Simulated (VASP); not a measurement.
# Mn (P6_3/mmc) in VASP: single point with r2SCAN

Aim: the single point of Mn with r2SCAN.

All numbers are computed with VASP 6.6.1; they aren't measurements. Logs are shortened: lines on timing, memory, paths and dates and some standing lists are left out, and cuts for length are marked.

### 1 The cell of the first run

Symmetry: P6_3/mmc, No. 194, hexagonal system. Conventional cell: a = 2.455 Å, b = 2.455 Å, c = 3.988 Å, α = 90.00°, β = 90.00°, γ = 120.00°. Within 3.2 Å of Mn (site symmetry -6m2) lie 12 Mn at 2.45 Å.

This isn't the form of Mn at room conditions, which is a 58-atom cubic cell.

### 2 Single point, r2SCAN

POSCAR

```
Mn
1.0
    2.4547788676      0.0000000000      0.0000000000
   -1.2273894338      2.1259008600      0.0000000000
    0.0000000000      0.0000000000      3.9877177922
Mn
2
Direct
    0.3333333333      0.6666666667      0.7500000000
    0.6666666667      0.3333333333      0.2500000000
```

INCAR.step1

```
SYSTEM = Mn
PREC = Accurate ; ENCUT = 520
ISMEAR = 0 ; SIGMA = 0.05
LREAL = .False. ; LASPH = .True.
NELM = 100 ; NBANDS = 20
GGA = PE ; ALGO = Normal
EDIFF = 1E-4 ; LWAVE = .True.
LCHARG = .False.
```

INCAR.step2

```
SYSTEM = Mn
PREC = Accurate ; ENCUT = 520
EDIFF = 1E-7 ; ISMEAR = 0
SIGMA = 0.05 ; LREAL = .False.
LASPH = .True. ; NELM = 100
ALGO = Normal ; ISIF = 2
LWAVE = .False. ; LCHARG = .False.
METAGGA = R2SCAN ; LMIXTAU = .True.
NBANDS = 20 ; ISTART = 1
```

KPOINTS

```
regular mesh
0
Gamma
  20 20 10
  0 0 0
```

Potentials or basis: VASP PAW PBE potentials, release 64 (Mn_pv).

The run is started by

```
$ cat potpaw_PBE.64/Mn_pv/POTCAR > POTCAR
$ cp INCAR.step1 INCAR
$ mpirun -np 1 vasp_std > vasp.out
$ cp INCAR.step2 INCAR
$ mpirun -np 1 vasp_std > vasp.out
```

OUTCAR:

```text
SYSTEM = Mn
   PREC = Accurate
   ENCUT = 520
   EDIFF = 1E-7
   ISMEAR = 0
   LREAL = .False.
   LASPH = .True.
   NELM = 100
   ISIF = 2
   METAGGA = R2SCAN
   ISTART = 1

 ion  position               nearest neighbor table
   1  0.333  0.667  0.750-   2 2.45   2 2.45   2 2.45   2 2.45   2 2.45   2 2.45
   2  0.667  0.333  0.250-   1 2.45   1 2.45   1 2.45   1 2.45   1 2.45   1 2.45

  LATTYP: Found a hexagonal cell.
 ALAT       =     2.4547788676
 C/A-ratio  =     1.6244712894

  Lattice vectors:

 A1 = (   2.4547788676,   0.0000000000,   0.0000000000)
 A2 = (  -1.2273894338,   2.1259008600,   0.0000000000)
 A3 = (   0.0000000000,   0.0000000000,   3.9877177922)

Analysis of symmetry for initial positions (statically):
=====================================================================
 Subroutine PRICEL returns:
 Original cell was already a primitive cell.

 Routine SETGRP: Setting up the symmetry group for a
 hexagonal supercell.

 Subroutine GETGRP returns: Found 24 space group operations
 (whereof 12 operations were pure point group operations)
 out of a pool of 24 trial point group operations.

The static configuration has the point symmetry D_3d.
 The point group associated with its full space group is D_6h.

Analysis of symmetry for dynamics (positions and initial velocities):
=====================================================================
 Subroutine PRICEL returns:
 Original cell was already a primitive cell.

 Routine SETGRP: Setting up the symmetry group for a
 hexagonal supercell.

 Subroutine GETGRP returns: Found 24 space group operations
 (whereof 12 operations were pure point group operations)
 out of a pool of 24 trial point group operations.

The dynamic configuration has the point symmetry D_3d.
 The point group associated with its full space group is D_6h.

 Subroutine INISYM returns: Found 24 space group operations
 (whereof 12 operations are pure point group operations),
 and found     1 'primitive' translations

----------------------------------------------------------------------------------------

                                     Primitive cell

  volume of cell :      20.8104

  direct lattice vectors                    reciprocal lattice vectors
     2.454778868  0.000000000  0.000000000     0.407368669  0.235194411  0.000000000
    -1.227389434  2.125900860  0.000000000     0.000000000  0.470388821  0.000000000
     0.000000000  0.000000000  3.987717792     0.000000000  0.000000000  0.250770002

  length of vectors
     2.454778868  2.454778868  3.987717792     0.470388821  0.470388821  0.250770002

  position of ions in fractional coordinates (direct lattice)
     0.333333333  0.666666667  0.750000000
     0.666666667  0.333333333  0.250000000

  ion indices of the primitive-cell ions
   primitive index   ion index
                 1           1
                 2           2

----------------------------------------------------------------------------------------

 KPOINTS: regular mesh

Automatic generation of k-mesh.
 Grid dimensions read from file:
 generate k-points for:   20   20   10

 Generating k-lattice:

  Cartesian coordinates                     Fractional coordinates (reciprocal lattice)
     0.020368433  0.011759721  0.000000000     0.050000000 -0.000000000  0.000000000
     0.000000000  0.023519441  0.000000000     0.000000000  0.050000000  0.000000000
     0.000000000  0.000000000  0.025077000     0.000000000  0.000000000  0.100000000

  Length of vectors
     0.023519441  0.023519441  0.025077000

  Shift w.r.t. Gamma in fractional coordinates (k-lattice)
     0.000000000  0.000000000  0.000000000

 Subroutine IBZKPT returns following result:
 ===========================================

 Found    264 irreducible k-points:

 Following reciprocal coordinates:
            Coordinates               Weight
  0.000000  0.000000  0.000000      1.000000
  0.050000 -0.000000  0.000000      6.000000
  0.100000 -0.000000  0.000000      6.000000
  0.150000 -0.000000  0.000000      6.000000
  0.200000 -0.000000  0.000000      6.000000
  0.250000 -0.000000  0.000000      6.000000
[... 16 lines left out ...]
  0.200000  0.100000  0.000000     12.000000
  0.250000  0.100000  0.000000     12.000000
 [... further k-points ...]
   k-points           NKPTS =    264   k-points in BZ     NKDIM =    264   number of bands    NBANDS=     20
   number of dos      NEDOS =    301   number of ions     NIONS =      2
   total plane-waves  NPLWV =   9720
   dimension x,y,z NGX =    18 NGY =   18 NGZ =   30
   dimension x,y,z NGXF=    36 NGYF=   36 NGZF=   60
   ions per type =               2
   NGX,Y,Z   is equivalent  to a cutoff of  12.19, 12.19, 12.51 a.u.
   NGXF,Y,Z  is equivalent  to a cutoff of  24.38, 24.38, 25.01 a.u.
 SYSTEM =  Mn
   PREC   = accura    normal or accurate (medium, high low for compatibility)
   ISTART =      1    job   : 0-new  1-cont  2-samecut
   ICHARG =      0    charge: 1-file 2-atom 10-const
   ISPIN  =      1    spin polarized calculation?
   LNONCOLLINEAR =      F non collinear calculations
   LSORBIT =      F    spin-orbit coupling
   LASPH  =      T    aspherical Exc in radial PAW
   ENCUT  =  520.0 eV  38.22 Ry    6.18 a.u.   4.56  4.56  7.41*2*pi/ulx,y,z
   NELM   =    100;   NELMIN=  2; NELMDL=  0     # of ELM steps
   EDIFF  = 0.1E-06   stopping-criterion for ELM
   LREAL  =      F    real-space projection
   EDIFFG = 0.1E-05   stopping-criterion for IOM
   NSW    =      0    number of steps for IOM
   IBRION =     -1    ionic relax: 0-MD 1-quasi-New 2-CG
   NFREE  =      0    steps in history (QN), initial steepest desc. (CG)
   ISIF   =      2    stress and relaxation
   ISYM   =      2    0-nonsym 1-usesym 2-fastsym
   POTIM  = 0.5000    time-step for ionic-motion
   TEBEG  =    0.0;   TEEND  =   0.0 temperature during run
   PSTRESS=    0.0 pullay stress
   NELECT =      26.0000    total number of electrons
   NUPDOWN=      -1.0000    fix difference up-down
   EMIN   =  10.00;   EMAX   =-10.00  energy-range for DOS
   EFERMI =   0.00;   METHOD = LEGACY
   ISMEAR =     0;   SIGMA  =   0.05  broadening in eV -4-tet -1-fermi 0-gaus
   EFERMI_NEDOS =   21; number of points for ismear=-14 and -15
   IALGO  =     38    algorithm
   IMIX   =      4    mixing-type and parameters
     AMIX     =   0.40;   BMIX     =  1.00
     AMIX_MAG =   1.60;   BMIX_MAG =  1.00
  volume/ion in A,a.u.               =      10.41        70.22
  Fermi-wavevector in a.u.,A,eV,Ry     =   1.763218  3.331999 42.299666  3.108938
  Thomas-Fermi vector in A             =   2.831437
   LORBIT       =      0    0 simple, 1 ext, 2 COOP (PROOUT), +10 PAW based schemes
   METAGGA = R2SCAN    functional components
   LHFCALC =     F    Hartree Fock is set to
   AEXX    =    0.0000 exact exchange contribution
   IVDW    =     0    specifies the selected vdW correction
   LEPSILON=     F    determine dielectric tensor
   LRPA    =     F    only Hartree local field effects (RPA)
 non-spin polarized calculation
 Gauss-broadening in eV      SIGMA  =   0.05
  energy-cutoff  :      520.00
  volume of cell :       20.81
 maximum number of plane-waves:       578
   NGX =  9   NGY =  9   NGZ = 15

 number of electron      26.0000031 magnetization

 Free energy of the ion-electron system (eV)
  ---------------------------------------------------
  ext. energy  EPLUGINS =         0.00000000
  ---------------------------------------------------
  free energy    TOTEN  =       -28.53313998 eV

  energy without entropy =      -28.52981461  energy(sigma->0) =      -28.53147730

 E-fermi :  10.7262     XC(G=0): -15.6294

 val. band max:       10.7220523928   @ k =   0.4000   0.1000   0.4000
 cond. band min:      10.7287782086   @ k =   0.2500   0.1500   0.5000
 fundamental gap:      0.0067258157
 Fermi energy:        10.7262267559

 k-point     1 :       0.0000    0.0000    0.0000
  band No.  band energies     occupation
      1     -39.4261      2.00000
      2     -38.6512      2.00000
      3     -38.6511      2.00000
      4     -38.5349      2.00000
      5     -38.5342      2.00000
      6     -38.5341      2.00000
[... 12 lines left out ...]
     19      20.6884      0.00000
     20      32.4134      0.00000

 k-point     2 :       0.0500   -0.0000    0.0000
  band No.  band energies     occupation
      1     -39.4188      2.00000
      2     -38.6674      2.00000
      3     -38.6563      2.00000
      4     -38.5511      2.00000
      5     -38.5375      2.00000
      6     -38.5365      2.00000
[... 12 lines left out ...]
     19      20.6869      0.00000
     20      32.2767      0.00000

 k-point     3 :       0.1000   -0.0000    0.0000
  band No.  band energies     occupation
      1     -39.3973      2.00000
      2     -38.7145      2.00000
      3     -38.6711      2.00000
      4     -38.5998      2.00000
      5     -38.5454      2.00000
      6     -38.5435      2.00000
[... 12 lines left out ...]
     19      20.6847      0.00000
     20      31.6441      0.00000

 k-point     4 :       0.1500   -0.0000    0.0000
  band No.  band energies     occupation
      1     -39.3627      2.00000
      2     -38.7882      2.00000
      3     -38.6937      2.00000
      4     -38.6745      2.00000
      5     -38.5587      2.00000
      6     -38.5548      2.00000
[... 12 lines left out ...]
     19      20.6876      0.00000
     20      30.1935      0.00000

 k-point     5 :       0.2000   -0.0000    0.0000
  band No.  band energies     occupation
      1     -39.3170      2.00000
      2     -38.8816      2.00000
      3     -38.7668      2.00000
      4     -38.7214      2.00000
      5     -38.5776      2.00000
      6     -38.5697      2.00000
[... 12 lines left out ...]
     19      20.7004      0.00000
     20      28.2747      0.00000
[... 353 lines left out ...]
      6     -38.5668      2.00000
[... 12 lines left out ...]
     19      20.7005      0.00000
     20      29.9087      0.00000

 k-point    22 :       0.1500    0.1000    0.0000
  band No.  band energies     occupation
      1     -39.2981      2.00000
      2     -38.8930      2.00000
      3     -38.8365      2.00000
      4     -38.7067      2.00000
      5     -38.5938      2.00000
      6     -38.5858      2.00000
[... 12 lines left out ...]
     19      20.7368      0.00000
     20      28.2880      0.00000

 k-point    23 :       0.2000    0.1000    0.0000
  band No.  band energies     occupation
      1     -39.2451      2.00000
      2     -38.9873      2.00000
      3     -38.9162      2.00000
      4     -38.7490      2.00000
      5     -38.6164      2.00000
      6     -38.6105      2.00000
[... 12 lines left out ...]
     19      20.7925      0.00000
     20      26.3559      0.00000

 k-point    24 :       0.2500    0.1000    0.0000
  band No.  band energies     occupation
      1     -39.1867      2.00000
      2     -39.0850      2.00000
      3     -38.9921      2.00000
      4     -38.7910      2.00000
      5     -38.6405      2.00000
      6     -38.6382      2.00000
[... 12 lines left out ...]
     19      20.7868      0.00000
     20      24.5642      0.00000

 [... further k-points ...]

------------------------ aborting loop because EDIFF is reached ----------------------------------------

  FORCE on cell =-STRESS in cart. coord.  units (eV):
  Direction    XX          YY          ZZ          XY          YZ          ZX
  --------------------------------------------------------------------------------------
  -------------------------------------------------------------------------------------
  Total        0.0358889      0.0358889      0.0560351     -0.0000000     -0.0000000     -0.0000000
  in kB        2.7630671      2.7630671      4.3141064     -0.0000000     -0.0000000     -0.0000000
  external PRESSURE =       3.2800802 kB  Pullay stress =       0.0000000 kB

 VOLUME and BASIS-vectors are now :
 -----------------------------------------------------------------------------
  energy-cutoff  :      520.00
  volume of cell :       20.81
      direct lattice vectors                 reciprocal lattice vectors
     2.454778868  0.000000000  0.000000000     0.407368669  0.235194411  0.000000000
    -1.227389434  2.125900860  0.000000000     0.000000000  0.470388821  0.000000000
     0.000000000  0.000000000  3.987717792     0.000000000  0.000000000  0.250770002

 POSITION                                       TOTAL-FORCE (eV/Angst)
 -----------------------------------------------------------------------------------
     -0.00000      1.41727      2.99079        -0.000000     -0.000000      0.000000
      1.22739      0.70863      0.99693         0.000000      0.000000      0.000000
 -----------------------------------------------------------------------------------
    total drift:                               -0.000000      0.000000     -0.000000

  FREE ENERGIE OF THE ION-ELECTRON SYSTEM (eV)
  ---------------------------------------------------
  free  energy   TOTEN  =       -28.5331399845 eV

  energy  without entropy=      -28.5298146148  energy(sigma->0) =      -28.53147730
```

Wall time 6.7 min (1 thread of Intel Xeon Platinum 8259CL at 2.50GHz (Skylake/Cascade Lake), shared host); peak memory 0.2 GiB.

Results:

```
Free energy            : -28.5331 eV
Pressure               : 0.3 GPa
Band gap on the k mesh : zero (bands 13 and 14 overlap by 2.34 eV)
```

Levels at points of the mesh, in eV from the Fermi level:
| k point | band 11 | band 12 | band 13 | band 14 | band 15 | band 16 |
| --- | --- | --- | --- | --- | --- | --- |
| (0.00, 0.00, 0.00) | -1.01 | -0.51 | -0.51 | 0.10 | 0.10 | 0.56 |
| (0.50, 0.00, 0.00) | -1.21 | -1.03 | -0.49 | 1.98 | 2.13 | 2.21 |
| (0.00, 0.00, 0.50) | -1.09 | -1.09 | -1.09 | -1.09 | 1.30 | 1.30 |
| (0.50, 0.00, 0.50) | 0.23 | 0.23 | 0.85 | 0.85 | 2.12 | 2.12 |

Caveat: the PAW data sets were made with another functional, which shifts forces and pressure a little; the run has no spin polarisation.
